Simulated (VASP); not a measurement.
# Ru (P6_3/mmc) in VASP: single point with PBE

Aim: the single point of Ru with PBE.

All numbers are computed with VASP 6.6.1; they aren't measurements. Logs are shortened: lines on timing, memory, paths and dates and some standing lists are left out, and cuts for length are marked.

### Step 1. The cell of the first run

The structure is hexagonal, space group P6_3/mmc (No. 194). The conventional cell has a = 2.723 Å, b = 2.723 Å, c = 4.287 Å, α = 90.00°, β = 90.00°, γ = 120.00°. Ru (site symmetry -6m2) has 12 Ru at 2.66 to 2.72 Å within 3.5 Å.

### Step 2. Single point, PBE

The input, INCAR:

```
PREC = Accurate
ENCUT = 500
EDIFF = 1E-6
ISMEAR = 1
SIGMA = 0.1
LREAL = False
LASPH = True
NELM = 120
ALGO = Normal
ISIF = 2
LWAVE = False
LCHARG = False
GGA = PE
NBANDS = 126
GGA_COMPAT = False
```

The input, KPOINTS:

```
regular mesh
0
Gamma
  4 4 2
```

The input, POSCAR:

```
Ru
1.0
    5.4453429808      0.0000000581      0.0000000000
   -2.7226715407      4.7158053247      0.0000000000
    0.0000000000      0.0000000000      8.5740128137
Ru
16
Direct
    0.1666666666      0.3333333334      0.1250000000
    0.3333333334      0.1666666666      0.3750000000
    0.1666666666      0.3333333334      0.6250000000
    0.3333333334      0.1666666666      0.8750000000
    0.1666666666      0.8333333333      0.1250000000
    0.3333333334      0.6666666666      0.3750000000
    0.1666666666      0.8333333333      0.6250000000
    0.3333333334      0.6666666666      0.8750000000
    0.6666666666      0.3333333334      0.1250000000
    0.8333333333      0.1666666666      0.3750000000
    0.6666666666      0.3333333334      0.6250000000
    0.8333333333      0.1666666666      0.8750000000
    0.6666666666      0.8333333333      0.1250000000
    0.8333333333      0.6666666666      0.3750000000
    0.6666666666      0.8333333333      0.6250000000
    0.8333333333      0.6666666666      0.8750000000
```

Potentials or basis: VASP PAW PBE potentials, release 64 (Ru_pv).

Launch:

```bash
cat potpaw_PBE.64/Ru_pv/POTCAR > POTCAR
mpirun -np 1 vasp_std > vasp.out
```

OUTCAR:

```text
PREC = Accurate
   ENCUT = 500
   EDIFF = 1E-6
   ISMEAR = 1
   LREAL = False
   LASPH = True
   NELM = 120
   ISIF = 2
   GGA = PE

 ion  position               nearest neighbor table
   1  0.167  0.333  0.125-   6 2.66   8 2.66  10 2.66  12 2.66   2 2.66   4 2.66   5 2.72  13 2.72
                             9 2.72   9 2.72  13 2.72   5 2.72
   2  0.333  0.167  0.375-   9 2.66  11 2.66   5 2.66   7 2.66   1 2.66   3 2.66  10 2.72  14 2.72
                             6 2.72   6 2.72  14 2.72  10 2.72
   3  0.167  0.333  0.625-   6 2.66   8 2.66  10 2.66  12 2.66   2 2.66   4 2.66   7 2.72  15 2.72
                            11 2.72  11 2.72  15 2.72   7 2.72
   4  0.333  0.167  0.875-   9 2.66  11 2.66   5 2.66   7 2.66   1 2.66   3 2.66  12 2.72  16 2.72
                             8 2.72   8 2.72  16 2.72  12 2.72
   5  0.167  0.833  0.125-  14 2.66  16 2.66   2 2.66   4 2.66   6 2.66   8 2.66   1 2.72   9 2.72
                            13 2.72  13 2.72   9 2.72   1 2.72
   6  0.333  0.667  0.375-  13 2.66  15 2.66   1 2.66   3 2.66   5 2.66   7 2.66  14 2.72  10 2.72
                             2 2.72   2 2.72  10 2.72  14 2.72
   7  0.167  0.833  0.625-  14 2.66  16 2.66   2 2.66   4 2.66   6 2.66   8 2.66   3 2.72  11 2.72
                            15 2.72  15 2.72  11 2.72   3 2.72
   8  0.333  0.667  0.875-  13 2.66  15 2.66   1 2.66   3 2.66   5 2.66   7 2.66  16 2.72  12 2.72
                             4 2.72   4 2.72  12 2.72  16 2.72
   9  0.667  0.333  0.125-   2 2.66   4 2.66  14 2.66  16 2.66  10 2.66  12 2.66  13 2.72   5 2.72
                             1 2.72   1 2.72   5 2.72  13 2.72
  10  0.833  0.167  0.375-   1 2.66   3 2.66  13 2.66  15 2.66   9 2.66  11 2.66   2 2.72   6 2.72
                            14 2.72  14 2.72   6 2.72   2 2.72
  11  0.667  0.333  0.625-   2 2.66   4 2.66  14 2.66  16 2.66  10 2.66  12 2.66  15 2.72   7 2.72
                             3 2.72   3 2.72   7 2.72  15 2.72
  12  0.833  0.167  0.875-   1 2.66   3 2.66  13 2.66  15 2.66   9 2.66  11 2.66   4 2.72   8 2.72
                            16 2.72  16 2.72   8 2.72   4 2.72
  13  0.667  0.833  0.125-   6 2.66   8 2.66  10 2.66  12 2.66  14 2.66  16 2.66   9 2.72   1 2.72
                             5 2.72   5 2.72   1 2.72   9 2.72
  14  0.833  0.667  0.375-   9 2.66  11 2.66   5 2.66   7 2.66  13 2.66  15 2.66   6 2.72   2 2.72
                            10 2.72  10 2.72   2 2.72   6 2.72
  15  0.667  0.833  0.625-   6 2.66   8 2.66  10 2.66  12 2.66  14 2.66  16 2.66  11 2.72   3 2.72
                             7 2.72   7 2.72   3 2.72  11 2.72
  16  0.833  0.667  0.875-   9 2.66  11 2.66   5 2.66   7 2.66  13 2.66  15 2.66   8 2.72   4 2.72
                            12 2.72  12 2.72   4 2.72   8 2.72

  LATTYP: Found a hexagonal cell.
 ALAT       =     5.4453429808
 C/A-ratio  =     1.5745588191

  Lattice vectors:

 A1 = (   5.4453429808,   0.0000000581,   0.0000000000)
 A2 = (  -2.7226715407,   4.7158053247,   0.0000000000)
 A3 = (   0.0000000000,   0.0000000000,   8.5740128137)

Analysis of symmetry for initial positions (statically):
=====================================================================
 Subroutine PRICEL returns following result:

  LATTYP: Found a hexagonal cell.
 ALAT       =     2.7226714909
 C/A-ratio  =     1.5745588188

  Lattice vectors:

 A1 = (   2.7226714909,   0.0000000291,   0.0000000000)
 A2 = (  -1.3613357703,   2.3579026623,   0.0000000000)
 A3 = (   0.0000000000,   0.0000000000,   4.2870064068)

   8 primitive cells build up your supercell.

 Routine SETGRP: Setting up the symmetry group for a
 hexagonal supercell.

 Subroutine GETGRP returns: Found 24 space group operations
 (whereof 12 operations were pure point group operations)
 out of a pool of 24 trial point group operations.

The static configuration has the point symmetry D_3d.
 The point group associated with its full space group is D_6h.

Analysis of symmetry for dynamics (positions and initial velocities):
=====================================================================
 Subroutine PRICEL returns following result:

  LATTYP: Found a hexagonal cell.
 ALAT       =     2.7226714909
 C/A-ratio  =     1.5745588188

  Lattice vectors:

 A1 = (   2.7226714909,   0.0000000291,   0.0000000000)
 A2 = (  -1.3613357703,   2.3579026623,   0.0000000000)
 A3 = (   0.0000000000,   0.0000000000,   4.2870064068)

   8 primitive cells build up your supercell.

 Routine SETGRP: Setting up the symmetry group for a
 hexagonal supercell.

 Subroutine GETGRP returns: Found 24 space group operations
 (whereof 12 operations were pure point group operations)
 out of a pool of 24 trial point group operations.

The dynamic configuration has the point symmetry D_3d.
 The point group associated with its full space group is D_6h.

 Subroutine INISYM returns: Found 24 space group operations
 (whereof 12 operations are pure point group operations),
 and found     8 'primitive' translations

----------------------------------------------------------------------------------------

                                     Primitive cell

  volume of cell :      27.5217

  direct lattice vectors                    reciprocal lattice vectors
     2.722671491  0.000000029  0.000000000     0.367286321  0.212052861  0.000000000
    -1.361335770  2.357902662  0.000000000    -0.000000005  0.424105715  0.000000000
     0.000000000  0.000000000  4.287006407     0.000000000  0.000000000  0.233263006

  length of vectors
     2.722671491  2.722671490  4.287006407     0.424105715  0.424105715  0.233263006

  position of ions in fractional coordinates (direct lattice)
     0.333333333  0.666666667  0.250000000
     0.666666667  0.333333333  0.750000000

  ion indices of the primitive-cell ions
   primitive index   ion index
                 1           1
                 2           2

----------------------------------------------------------------------------------------

 KPOINTS: regular mesh

Automatic generation of k-mesh.
 Grid dimensions read from file:
 generate k-points for:    4    4    2

 Generating k-lattice:

  Cartesian coordinates                     Fractional coordinates (reciprocal lattice)
     0.045910790  0.026506608  0.000000000     0.250000000  0.000000000  0.000000000
    -0.000000001  0.053013214  0.000000000    -0.000000000  0.250000000  0.000000000
     0.000000000  0.000000000  0.058315751     0.000000000  0.000000000  0.500000000

  Length of vectors
     0.053013214  0.053013214  0.058315751

  Shift w.r.t. Gamma in fractional coordinates (k-lattice)
     0.000000000  0.000000000  0.000000000

 Subroutine IBZKPT returns following result:
 ===========================================

 Found      8 irreducible k-points:

 Following reciprocal coordinates:
            Coordinates               Weight
  0.000000  0.000000  0.000000      1.000000
  0.250000  0.000000  0.000000      6.000000
  0.500000  0.000000  0.000000      3.000000
  0.250000  0.250000  0.000000      6.000000
  0.000000  0.000000  0.500000      1.000000
  0.250000  0.000000  0.500000      6.000000
  0.500000  0.000000  0.500000      3.000000
  0.250000  0.250000  0.500000      6.000000
   k-points           NKPTS =      8   k-points in BZ     NKDIM =      8   number of bands    NBANDS=    126
   number of dos      NEDOS =    301   number of ions     NIONS =     16
   total plane-waves  NPLWV = 102400
   dimension x,y,z NGX =    40 NGY =   40 NGZ =   64
   dimension x,y,z NGXF=    80 NGYF=   80 NGZF=  128
   ions per type =              16
   NGX,Y,Z   is equivalent  to a cutoff of  12.21, 12.21, 12.41 a.u.
   NGXF,Y,Z  is equivalent  to a cutoff of  24.42, 24.42, 24.82 a.u.
 SYSTEM =  unknown system
   PREC   = accura    normal or accurate (medium, high low for compatibility)
   ISTART =      0    job   : 0-new  1-cont  2-samecut
   ICHARG =      2    charge: 1-file 2-atom 10-const
   ISPIN  =      1    spin polarized calculation?
   LNONCOLLINEAR =      F non collinear calculations
   LSORBIT =      F    spin-orbit coupling
   LASPH  =      T    aspherical Exc in radial PAW
   ENCUT  =  500.0 eV  36.75 Ry    6.06 a.u.   9.93  9.93 15.63*2*pi/ulx,y,z
   NELM   =    120;   NELMIN=  2; NELMDL= -5     # of ELM steps
   EDIFF  = 0.1E-05   stopping-criterion for ELM
   LREAL  =      F    real-space projection
   EDIFFG = 0.1E-04   stopping-criterion for IOM
   NSW    =      0    number of steps for IOM
   IBRION =     -1    ionic relax: 0-MD 1-quasi-New 2-CG
   NFREE  =      0    steps in history (QN), initial steepest desc. (CG)
   ISIF   =      2    stress and relaxation
   ISYM   =      2    0-nonsym 1-usesym 2-fastsym
   POTIM  = 0.5000    time-step for ionic-motion
   TEBEG  =    0.0;   TEEND  =   0.0 temperature during run
   PSTRESS=    0.0 pullay stress
   NELECT =     224.0000    total number of electrons
   NUPDOWN=      -1.0000    fix difference up-down
   EMIN   =  10.00;   EMAX   =-10.00  energy-range for DOS
   EFERMI =   0.00;   METHOD = LEGACY
   ISMEAR =     1;   SIGMA  =   0.10  broadening in eV -4-tet -1-fermi 0-gaus
   EFERMI_NEDOS =   21; number of points for ismear=-14 and -15
   IALGO  =     38    algorithm
   IMIX   =      4    mixing-type and parameters
     AMIX     =   0.40;   BMIX     =  1.00
     AMIX_MAG =   1.60;   BMIX_MAG =  1.00
  volume/ion in A,a.u.               =      13.76        92.86
  Fermi-wavevector in a.u.,A,eV,Ry     =   1.646528  3.111487 36.886130  2.711054
  Thomas-Fermi vector in A             =   2.736141
   LORBIT       =      0    0 simple, 1 ext, 2 COOP (PROOUT), +10 PAW based schemes
   GGA     = PE    functional components
   LHFCALC =     F    Hartree Fock is set to
   AEXX    =    0.0000 exact exchange contribution
   IVDW    =     0    specifies the selected vdW correction
   LEPSILON=     F    determine dielectric tensor
   LRPA    =     F    only Hartree local field effects (RPA)
 non-spin polarized calculation
 Methfessel and Paxton  Order N= 1 SIGMA  =   0.10
  energy-cutoff  :      500.00
  volume of cell :      220.17
 maximum number of plane-waves:      5600
 NGX is ok and might be reduce to    40

 number of electron     224.0000093 magnetization

 Free energy of the ion-electron system (eV)
  ---------------------------------------------------
  ext. energy  EPLUGINS =         0.00000000
  ---------------------------------------------------
  free energy    TOTEN  =      -147.96047456 eV

  energy without entropy =     -147.95583580  energy(sigma->0) =     -147.95892830

 E-fermi :  12.5463     XC(G=0): -14.0402

 val. band max:       12.5218175216   @ k =   0.5000   0.0000   0.5000
 cond. band min:      12.5997350005   @ k =   0.5000   0.0000   0.5000
 fundamental gap:      0.0779174789
 Fermi energy:        12.5463300172

 k-point     1 :       0.0000    0.0000    0.0000
  band No.  band energies     occupation
      1     -31.0482      2.00000
      2     -30.9273      2.00000
      3     -30.9273      2.00000
      4     -30.9273      2.00000
      5     -30.9273      2.00000
      6     -30.9273      2.00000
[... 116 lines left out ...]
    123      14.2042     -0.00000
    124      14.2059     -0.00000

 k-point     2 :       0.2500    0.0000    0.0000
  band No.  band energies     occupation
      1     -30.9981      2.00000
      2     -30.8791      2.00000
      3     -30.8791      2.00000
      4     -30.8791      2.00000
      5     -30.8791      2.00000
      6     -30.8433      2.00000
[... 878 lines left out ...]
    123      13.4630     -0.00000
    124      13.4630     -0.00000
 [bands above 124 left out]

------------------------ aborting loop because EDIFF is reached ----------------------------------------

  FORCE on cell =-STRESS in cart. coord.  units (eV):
  Direction    XX          YY          ZZ          XY          YZ          ZX
  --------------------------------------------------------------------------------------
  -------------------------------------------------------------------------------------
  Total       -0.7503775     -0.7503775      1.4035872     -0.0000000      0.0000000     -0.0000000
  in kB       -5.4604086     -5.4604086     10.2137386     -0.0000000      0.0000000     -0.0000000
  external PRESSURE =      -0.2356929 kB  Pullay stress =       0.0000000 kB

 VOLUME and BASIS-vectors are now :
 -----------------------------------------------------------------------------
  energy-cutoff  :      500.00
  volume of cell :      220.17
      direct lattice vectors                 reciprocal lattice vectors
     5.445342981  0.000000058  0.000000000     0.183643160  0.106026431  0.000000000
    -2.722671541  4.715805325  0.000000000    -0.000000002  0.212052857  0.000000000
     0.000000000  0.000000000  8.574012814     0.000000000  0.000000000  0.116631503

 POSITION                                       TOTAL-FORCE (eV/Angst)
 -----------------------------------------------------------------------------------
     -0.00000      1.57194      1.07175        -0.000000      0.000000      0.000000
      1.36134      0.78597      3.21525         0.000000      0.000000      0.000000
     -0.00000      1.57194      5.35876        -0.000000     -0.000000      0.000000
      1.36134      0.78597      7.50226         0.000000     -0.000000     -0.000000
     -1.36134      3.92984      1.07175        -0.000000     -0.000000     -0.000000
     -0.00000      3.14387      3.21525        -0.000000     -0.000000     -0.000000
[... 8 lines left out ...]
      1.36134      3.92984      5.35876        -0.000000      0.000000     -0.000000
      2.72267      3.14387      7.50226        -0.000000      0.000000      0.000000
 -----------------------------------------------------------------------------------
    total drift:                                0.000000      0.000002      0.000000

  FREE ENERGIE OF THE ION-ELECTRON SYSTEM (eV)
  ---------------------------------------------------
  free  energy   TOTEN  =      -147.9604745588 eV

  energy  without entropy=     -147.9558357962  energy(sigma->0) =     -147.95892830
```

It took 3.1 min on 1 thread of Oxide Virtual Turin-like, shared host; peak memory 0.34 GiB.

What came out:

- Free energy: -147.9605 eV
- Pressure: 0.0 GPa
- Band gap on the k mesh: zero (bands 112 and 113 overlap by 1.14 eV)

Levels at points of the mesh, in eV from the Fermi level:
| k point | band 108 | band 109 | band 110 | band 111 | band 112 | band 113 | band 114 | band 115 | band 116 | band 117 |
| --- | --- | --- | --- | --- | --- | --- | --- | --- | --- | --- |
| (0.00, 0.00, 0.00) | 0.47 | 0.47 | 0.47 | 0.56 | 0.56 | 0.56 | 0.56 | 1.18 | 1.18 | 1.38 |
| (0.50, 0.00, 0.00) | -1.33 | -0.82 | -0.82 | -0.56 | -0.56 | -0.30 | -0.30 | 0.14 | 0.14 | 0.55 |
| (0.00, 0.00, 0.50) | 0.79 | 0.79 | 0.79 | 0.79 | 0.79 | 0.79 | 0.79 | 0.79 | 0.79 | 1.16 |
| (0.50, 0.00, 0.50) | -0.79 | -0.35 | -0.35 | -0.35 | -0.35 | -0.02 | -0.02 | -0.02 | -0.02 | 0.05 |

Caveat: the k points lie up to 0.37 Å⁻¹ apart, too coarse for converged energies and pressures of a metal.

The gap in the log of VASP goes by the Fermi energy; the results here count the filled bands.